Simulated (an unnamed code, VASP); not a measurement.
## One calculation of Al2InN3, two programs

Contents of INCAR:

```
SYSTEM = Al2InN3
  ALGO = Normal
  EDIFF = 1E-6
  EDIFFG = -0.04
  ENCUT = 600
  GGA = PE
  IBRION = 2
  ISIF = 3
  ISMEAR = 0
  LASPH = .TRUE.
  LCHARG = .FALSE.
  LREAL = .FALSE.
  LWAVE = .FALSE.
  NELM = 100
  NSW = 90
  PREC = Accurate
  SIGMA = 0.1
```

KPOINTS

```
k-points
0
G
  6 6 2
  0 0 0
```

The input POSCAR:

```
Al2InN3
1.0
    3.3556249000      0.0000000000      0.0000000000
   -1.6778124500      2.9060564100      0.0000000000
    0.0000000000      0.0000000000      8.2137915600
Al In N
2 1 3
Direct
    0.3333333300      0.6666666700      0.6559943000
    0.6666666700      0.3333333300      0.3440057000
    0.0000000000      0.0000000000      0.0000000000
    0.3333333300      0.6666666700      0.1659022100
    0.6666666700      0.3333333300      0.8340977900
    0.0000000000      0.0000000000      0.5000000000
```

Input for the unnamed code:

```yaml
crystal:
  lattice:
    - [3.3556249, 0.0, 0.0]
    - [-1.67781245, 2.90605641, 0.0]
    - [0.0, 0.0, 8.21379156]
  atoms:
    - { symbol: Al, position: [0.33333333, 0.66666667, 0.6559943] }
    - { symbol: Al, position: [0.66666667, 0.33333333, 0.3440057] }
    - { symbol: In, position: [0.0, 0.0, 0.0] }
    - { symbol: "N", position: [0.33333333, 0.66666667, 0.16590221] }
    - { symbol: "N", position: [0.66666667, 0.33333333, 0.83409779] }
    - { symbol: "N", position: [0.0, 0.0, 0.5] }
basis:
  ecutwfc: 420
kpoints:
  mp_grid: { grid: [6, 6, 2] }
hamiltonian:
  xc: pbe
scf:
  occupations: { method: gaussian, width: 0.1 }
  lower_state_search: "off"
output:
  forces: true
  stress: true
  eigenvalues: true
relax:
  adjacent_minimum: "off"
  f_tol: 0.04
  max_steps: 70
  cell: { stress_tol: 0.4 }
```

Change from the starting cell: species swapped into the CaSm2S3 type (P-3m1, No. 164).

Alike in both runs: task relaxation of cell and atoms; functional PBE; k mesh 6 × 6 × 2; occupations gaussian, width 0.1 eV; no spin polarisation.

```csv
,VASP,unnamed code
version,VASP 6.6.1,unnamed code
potentials or method,"VASP PAW PBE potentials, release 64 (Al, In_d, N), cutoff 600 eV","scalar-relativistic, plane waves, PAW"
valence electrons in the cell,34,34
```

VASP gave:

| Item | Value |
| --- | --- |
| gap on the k mesh at the Fermi level, each at its own relaxed structure (eV) | 2.36 |
| relaxed volume (Å³/atom) | 9.93 |
| relaxed cell length with the largest relative difference (Å) | 3.026 |

What did the unnamed code give for the same quantities?

gap on the k mesh at the Fermi level, each at its own relaxed structure (eV): 2.37; relaxed volume (Å³/atom): 9.95; relaxed cell length with the largest relative difference (Å): 3.028.

Noted on VASP's run: the volume moved by over 15 %.

Run times:

- unnamed code: 32 s of wall time on 1 thread of an AMD EPYC (Zen 3), started by `dft run input.yaml --threads 1 --pin off --max-ram 2560MiB --backend cpu --events-out ev --progress --plain --runs-dir out`.

Each time is that of a single run on a host shared with other jobs, which can slow it. The unnamed code's time covers its whole relaxation, of 10 steps. The unnamed code was a development build.
